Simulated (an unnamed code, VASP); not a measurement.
# YN: VASP beside the unnamed code

```
Y N
1.0
     0.00000    2.64799    2.64799
     2.64799    0.00000    2.64799
     2.64799    2.64799    0.00000
Y N
1 1
Direct
  0.00000 0.00000 0.00000
  0.75000 0.75000 0.75000
```

Alike in both runs: task single point; functional PBE; k mesh 6 × 6 × 6; no spin polarisation.

```csv
,VASP,unnamed code
version,VASP 6.6.1,unnamed code
potentials or method,"VASP PAW PBE potentials, release 64 (Y_sv, N), cutoff 600 eV","scalar-relativistic, plane waves, PAW"
occupations,"methfessel-paxton of order 1, width 0.272114 eV",methfessel-paxton of order 1
valence electrons in the cell,16,16
```

VASP gave:

- gap on the k mesh at the Fermi level (eV): 2.03
- least direct gap on the mesh (eV): 2.23
- pressure (GPa): -1.3

Task: Which values does the unnamed code return?

Result: gap on the k mesh at the Fermi level (eV): 2.04; least direct gap on the mesh (eV): 2.23; pressure (GPa): -1.1.

Time and hardware:

|  | VASP | unnamed code |
| --- | --- | --- |
| wall time | not given | 1.9 s |
| run on | 1 core | 1 thread |
| processor | Intel Xeon 6975P-C | not recorded |
| launch command | `mpirun -np 1 vasp_std > vasp.out` | `dft run input.yaml --threads 1 --pin off --max-ram 1331MiB --backend cpu --events-out ev --progress --plain --runs-dir out` |

Each run was timed once on a shared host, so it is rough. A run may also have computed things that aren't shown. The unnamed code was a development build. These times show the scale of the cost.
